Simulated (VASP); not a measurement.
**BN: single point with r2SCAN**

Crystal: BN.

```
CELL_PARAMETERS angstrom
2.55095 0.00000 0.00000
-1.27547 2.20918 0.00000
0.00000 0.00000 6.87331
ATOMIC_POSITIONS crystal
B 0.33333 0.66667 0.25000
B 0.66667 0.33333 0.75000
N 0.33333 0.66667 0.75000
N 0.66667 0.33333 0.25000
```

```yaml
Program: VASP 6.6.1
Task: single point
Functional: r2SCAN
Potentials_or_basis: VASP PAW PBE potentials, release 64 (B, N)
Cutoff: 520 eV
k_mesh: 12 × 12 × 4
Occupations: gaussian, width 0.02 eV
Spin: no spin polarisation
Dipole_correction: no
Further_INCAR_settings: ALGO = Normal; EDIFF = 1e-07; NBANDS = 16
```

```yaml
Pressure: -12.7 GPa
Band_gap_on_the_k_mesh: 4.82 eV (least direct gap 5.21 eV)
```

Stress tensor (GPa, compression positive):
```
-18.87   0.00   0.00
  0.00 -18.87   0.00
  0.00   0.00  -0.24
```

Levels at points of the mesh, in eV from the valence-band top:
```csv
k point,band 6,band 7,band 8,band 9,band 10,band 11
"(0.00, 0.00, 0.00)",-1.41,-1.38,-1.38,5.40,10.45,11.85
"(0.50, 0.00, 0.00)",-4.14,-1.30,-0.45,4.82,6.06,9.66
"(0.00, 0.00, 0.50)",-1.39,-1.39,-1.39,7.64,7.64,11.90
"(0.50, 0.00, 0.50)",-4.16,-0.86,-0.86,5.24,5.24,10.02
```

Wall time 67 s on 1 thread of Intel(R) Xeon(R) 6975P-C (Granite Rapids), on a shared host, peak memory 0.17 GiB.

Caveat: the stress differs along the axes, from -19 to -0 GPa; the PAW data sets were made with another functional, which shifts forces and pressure a little. A k mesh can miss the band edges.
